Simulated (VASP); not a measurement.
# Zn3O (Im-3m) in VASP: single point with PBE

Aim: the single point of Zn3O with PBE.

All numbers are computed with VASP 6.6.1; they aren't measurements. Logs are shortened: lines on timing, memory, paths and dates and some standing lists are left out, and cuts for length are marked.

### 1 The cell of the first run

It takes space group Im-3m (No. 229, cubic). The conventional cell has a = 4.960 Å, b = 4.960 Å, c = 4.960 Å, α = 90.00°, β = 90.00°, γ = 90.00°. Zn (site symmetry 4/mmm) has 4 Zn at 2.48 Å and 2 O at 2.48 Å within 3.3 Å. Within 3.3 Å of O (site symmetry m-3m) lie 6 Zn at 2.48 Å.

The cell was generated, and may not be a known phase.

### 2 Single point, PBE

The input, INCAR:

```
SYSTEM = Zn3O
PREC     = Accurate       ! precision mode
ENCUT    = 600            ! plane-wave cutoff, eV
EDIFF    = 1E-6           ! SCF threshold, eV
ISMEAR   = 0              ! smearing method
SIGMA    = 0.2            ! smearing width, eV
LREAL    = .False.        ! projectors in reciprocal space
LASPH    = .True.         ! aspherical terms in the spheres
NELM     = 120            ! most SCF steps
ALGO     = Normal         ! electronic algorithm
ISIF     = 2              ! what is computed and relaxed
LWAVE    = .False.        ! write WAVECAR
LCHARG   = .False.        ! write CHGCAR
GGA      = PE             ! functional
NBANDS   = 29             ! bands
GGA_COMPAT= .False.
```

The input, KPOINTS:

```
regular mesh
0
Gamma
  6 6 6
  0 0 0
```

The input, POSCAR:

```
Zn3O
1.0
   -2.4801637720      2.4801637720      2.4801637720
    2.4801637720     -2.4801637720      2.4801637720
    2.4801637720      2.4801637720     -2.4801637720
Zn O
3 1
Direct
    0.0000000000      0.5000000000      0.5000000000
    0.5000000000      0.0000000000      0.5000000000
    0.5000000000      0.5000000000      0.0000000000
    0.0000000000      0.0000000000      0.0000000000
```

Potentials or basis: VASP PAW PBE potentials, release 64 (Zn, O).

Started as:

```sh
$ cat potpaw_PBE.64/Zn/POTCAR potpaw_PBE.64/O/POTCAR > POTCAR
$ mpirun -np 1 vasp_std > vasp.out
```

OUTCAR:

```text
SYSTEM = Zn3O
   PREC = Accurate
   ENCUT = 600
   EDIFF = 1E-6
   ISMEAR = 0
   LREAL = .False.
   LASPH = .True.
   NELM = 120
   ISIF = 2
   GGA = PE

 ion  position               nearest neighbor table
   1  0.000  0.500  0.500-   2 2.48   3 2.48   4 2.48   4 2.48   3 2.48   2 2.48
   2  0.500  0.000  0.500-   1 2.48   3 2.48   4 2.48   3 2.48   4 2.48   1 2.48
   3  0.500  0.500  0.000-   1 2.48   2 2.48   4 2.48   2 2.48   1 2.48   4 2.48
   4  0.000  0.000  0.000-   1 2.48   2 2.48   3 2.48   1 2.48   2 2.48   3 2.48

  LATTYP: Found a body centered cubic cell.
 ALAT       =     4.9603275440

  Lattice vectors:

 A1 = (  -2.4801637720,   2.4801637720,   2.4801637720)
 A2 = (   2.4801637720,  -2.4801637720,   2.4801637720)
 A3 = (   2.4801637720,   2.4801637720,  -2.4801637720)

Analysis of symmetry for initial positions (statically):
=====================================================================
 Subroutine PRICEL returns:
 Original cell was already a primitive cell.

 Routine SETGRP: Setting up the symmetry group for a
 body centered cubic supercell.

 Subroutine GETGRP returns: Found 48 space group operations
 (whereof 48 operations were pure point group operations)
 out of a pool of 48 trial point group operations.

The static configuration has the point symmetry O_h .

Analysis of symmetry for dynamics (positions and initial velocities):
=====================================================================
 Subroutine PRICEL returns:
 Original cell was already a primitive cell.

 Routine SETGRP: Setting up the symmetry group for a
 body centered cubic supercell.

 Subroutine GETGRP returns: Found 48 space group operations
 (whereof 48 operations were pure point group operations)
 out of a pool of 48 trial point group operations.

The dynamic configuration has the point symmetry O_h .

 Subroutine INISYM returns: Found 48 space group operations
 (whereof 48 operations are pure point group operations),
 and found     1 'primitive' translations

----------------------------------------------------------------------------------------

                                     Primitive cell

  volume of cell :      61.0241

  direct lattice vectors                    reciprocal lattice vectors
    -2.480163772  2.480163772  2.480163772     0.000000000  0.201599590  0.201599590
     2.480163772 -2.480163772  2.480163772     0.201599590  0.000000000  0.201599590
     2.480163772  2.480163772 -2.480163772     0.201599590  0.201599590  0.000000000

  length of vectors
     4.295769664  4.295769664  4.295769664     0.285104875  0.285104875  0.285104875

  position of ions in fractional coordinates (direct lattice)
     0.000000000  0.500000000  0.500000000
     0.500000000  0.000000000  0.500000000
     0.500000000  0.500000000  0.000000000
     0.000000000  0.000000000  0.000000000

  ion indices of the primitive-cell ions
   primitive index   ion index
                 1           1
                 2           2
                 3           3
                 4           4

----------------------------------------------------------------------------------------

 KPOINTS: regular mesh

Automatic generation of k-mesh.
 Grid dimensions read from file:
 generate k-points for:    6    6    6

 Generating k-lattice:

  Cartesian coordinates                     Fractional coordinates (reciprocal lattice)
     0.000000000  0.033599932  0.033599932     0.166666667  0.000000000  0.000000000
     0.033599932  0.000000000  0.033599932     0.000000000  0.166666667  0.000000000
     0.033599932  0.033599932  0.000000000     0.000000000  0.000000000  0.166666667

  Length of vectors
     0.047517479  0.047517479  0.047517479

  Shift w.r.t. Gamma in fractional coordinates (k-lattice)
     0.000000000  0.000000000  0.000000000

 Subroutine IBZKPT returns following result:
 ===========================================

 Found     16 irreducible k-points:

 Following reciprocal coordinates:
            Coordinates               Weight
  0.000000  0.000000  0.000000      1.000000
  0.166667  0.000000  0.000000     12.000000
  0.333333  0.000000  0.000000     12.000000
  0.500000  0.000000  0.000000      6.000000
  0.166667  0.166667  0.000000     24.000000
  0.333333  0.166667  0.000000     48.000000
[... 8 lines left out ...]
  0.500000  0.500000  0.333333     12.000000
  0.500000  0.500000  0.500000      1.000000
   k-points           NKPTS =     16   k-points in BZ     NKDIM =     16   number of bands    NBANDS=     29
   number of dos      NEDOS =    301   number of ions     NIONS =      4
   total plane-waves  NPLWV =  46656
   dimension x,y,z NGX =    36 NGY =   36 NGZ =   36
   dimension x,y,z NGXF=    72 NGYF=   72 NGZF=   72
   ions per type =               3   1
   NGX,Y,Z   is equivalent  to a cutoff of  13.93, 13.93, 13.93 a.u.
   NGXF,Y,Z  is equivalent  to a cutoff of  27.86, 27.86, 27.86 a.u.
 SYSTEM =  Zn3O
   PREC   = accura    normal or accurate (medium, high low for compatibility)
   ISTART =      0    job   : 0-new  1-cont  2-samecut
   ICHARG =      2    charge: 1-file 2-atom 10-const
   ISPIN  =      1    spin polarized calculation?
   LNONCOLLINEAR =      F non collinear calculations
   LSORBIT =      F    spin-orbit coupling
   LASPH  =      T    aspherical Exc in radial PAW
   ENCUT  =  600.0 eV  44.10 Ry    6.64 a.u.   8.58  8.58  8.58*2*pi/ulx,y,z
   NELM   =    120;   NELMIN=  2; NELMDL= -5     # of ELM steps
   EDIFF  = 0.1E-05   stopping-criterion for ELM
   LREAL  =      F    real-space projection
   EDIFFG = 0.1E-04   stopping-criterion for IOM
   NSW    =      0    number of steps for IOM
   IBRION =     -1    ionic relax: 0-MD 1-quasi-New 2-CG
   NFREE  =      0    steps in history (QN), initial steepest desc. (CG)
   ISIF   =      2    stress and relaxation
   ISYM   =      2    0-nonsym 1-usesym 2-fastsym
   POTIM  = 0.5000    time-step for ionic-motion
   TEBEG  =    0.0;   TEEND  =   0.0 temperature during run
   PSTRESS=    0.0 pullay stress
   NELECT =      42.0000    total number of electrons
   NUPDOWN=      -1.0000    fix difference up-down
   EMIN   =  10.00;   EMAX   =-10.00  energy-range for DOS
   EFERMI =   0.00;   METHOD = LEGACY
   ISMEAR =     0;   SIGMA  =   0.20  broadening in eV -4-tet -1-fermi 0-gaus
   EFERMI_NEDOS =   21; number of points for ismear=-14 and -15
   IALGO  =     38    algorithm
   IMIX   =      4    mixing-type and parameters
     AMIX     =   0.40;   BMIX     =  1.00
     AMIX_MAG =   1.60;   BMIX_MAG =  1.00
  volume/ion in A,a.u.               =      15.26       102.95
  Fermi-wavevector in a.u.,A,eV,Ry     =   1.445409  2.731428 28.425409  2.089209
  Thomas-Fermi vector in A             =   2.563595
   LORBIT       =      0    0 simple, 1 ext, 2 COOP (PROOUT), +10 PAW based schemes
   GGA     = PE    functional components
   LHFCALC =     F    Hartree Fock is set to
   AEXX    =    0.0000 exact exchange contribution
   IVDW    =     0    specifies the selected vdW correction
   LEPSILON=     F    determine dielectric tensor
   LRPA    =     F    only Hartree local field effects (RPA)
 non-spin polarized calculation
 Gauss-broadening in eV      SIGMA  =   0.20
  energy-cutoff  :      600.00
  volume of cell :       61.02
 maximum number of plane-waves:      2093
 NGX is ok and might be reduce to    36

 number of electron      41.9999976 magnetization

 Free energy of the ion-electron system (eV)
  ---------------------------------------------------
  ext. energy  EPLUGINS =         0.00000000
  ---------------------------------------------------
  free energy    TOTEN  =        -7.83751635 eV

  energy without entropy =       -7.78654384  energy(sigma->0) =       -7.81203009

 E-fermi :   1.5469     XC(G=0): -10.7605

 val. band max:        1.5202760029   @ k =   0.3333   0.1667   0.1667
 cond. band min:       1.5586615244   @ k =  -0.3333   0.5000   0.1667
 fundamental gap:      0.0383855215
 Fermi energy:         1.5469089401

 k-point     1 :       0.0000    0.0000    0.0000
  band No.  band energies     occupation
      1     -15.2279      2.00000
      2      -6.4318      2.00000
      3      -6.1962      2.00000
      4      -6.1962      2.00000
      5      -5.9209      2.00000
      6      -5.9209      2.00000
[... 21 lines left out ...]
     28       9.3806      0.00000
     29      10.3413      0.00000

 k-point     2 :       0.1667    0.0000    0.0000
  band No.  band energies     occupation
      1     -15.1938      2.00000
      2      -6.3072      2.00000
      3      -6.1447      2.00000
      4      -6.1099      2.00000
      5      -5.8930      2.00000
      6      -5.8570      2.00000
[... 21 lines left out ...]
     28      10.1843      0.00000
     29      10.3884      0.00000

 k-point     3 :       0.3333    0.0000    0.0000
  band No.  band energies     occupation
      1     -15.1252      2.00000
      2      -6.2243      2.00000
      3      -5.8625      2.00000
      4      -5.8275      2.00000
      5      -5.8166      2.00000
      6      -5.6919      2.00000
[... 21 lines left out ...]
     28      10.7568      0.00000
     29      12.8405      0.00000

 k-point     4 :       0.5000    0.0000    0.0000
  band No.  band energies     occupation
      1     -15.0906      2.00000
      2      -6.2117      2.00000
      3      -5.7873      2.00000
      4      -5.5630      2.00000
      5      -5.5557      2.00000
      6      -5.5218      2.00000
[... 341 lines left out ...]
     28      11.4513      0.00000
     29      11.6457      0.00000

 k-point    15 :       0.5000    0.5000    0.3333
  band No.  band energies     occupation
      1     -15.0814      2.00000
      2      -6.1789      2.00000
      3      -6.0715      2.00000
      4      -6.0060      2.00000
      5      -5.7338      2.00000
      6      -5.6869      2.00000
[... 21 lines left out ...]
     28      12.6556      0.00000
     29      14.0018      0.00000

 k-point    16 :       0.5000    0.5000    0.5000
  band No.  band energies     occupation
      1     -15.0788      2.00000
      2      -6.2031      2.00000
      3      -6.1250      2.00000
      4      -6.1250      2.00000
      5      -5.7215      2.00000
      6      -5.7215      2.00000
[... 21 lines left out ...]
     28      12.6512      0.00000
     29      14.4693      0.00000

------------------------ aborting loop because EDIFF is reached ----------------------------------------

  FORCE on cell =-STRESS in cart. coord.  units (eV):
  Direction    XX          YY          ZZ          XY          YZ          ZX
  --------------------------------------------------------------------------------------
  -------------------------------------------------------------------------------------
  Total        0.0978945      0.0978945      0.0978945      0.0000000      0.0000000     -0.0000000
  in kB        2.5702062      2.5702062      2.5702062      0.0000000      0.0000000     -0.0000000
  external PRESSURE =       2.5702062 kB  Pullay stress =       0.0000000 kB

 VOLUME and BASIS-vectors are now :
 -----------------------------------------------------------------------------
  energy-cutoff  :      600.00
  volume of cell :       61.02
      direct lattice vectors                 reciprocal lattice vectors
    -2.480163772  2.480163772  2.480163772     0.000000000  0.201599590  0.201599590
     2.480163772 -2.480163772  2.480163772     0.201599590  0.000000000  0.201599590
     2.480163772  2.480163772 -2.480163772     0.201599590  0.201599590  0.000000000

 POSITION                                       TOTAL-FORCE (eV/Angst)
 -----------------------------------------------------------------------------------
      2.48016      0.00000      0.00000        -0.000000      0.000000     -0.000000
      0.00000      2.48016      0.00000        -0.000000     -0.000000      0.000000
      0.00000      0.00000      2.48016         0.000000      0.000000      0.000000
      0.00000      0.00000      0.00000        -0.000000      0.000000     -0.000000
 -----------------------------------------------------------------------------------
    total drift:                                0.000000      0.000000     -0.000000

  FREE ENERGIE OF THE ION-ELECTRON SYSTEM (eV)
  ---------------------------------------------------
  free  energy   TOTEN  =        -7.8375163488 eV

  energy  without entropy=       -7.7865438356  energy(sigma->0) =       -7.81203009
```

Run time: 40 s. Hardware: 1 thread of Intel Xeon 8481C, shared host; peak memory 0.21 GiB.

What came out:

```
Free energy            : -7.8375 eV
Pressure               : 0.3 GPa
Band gap on the k mesh : zero (bands 21 and 22 overlap by 2.38 eV)
```

The gap in the log of VASP goes by the Fermi energy; the results here count the filled bands.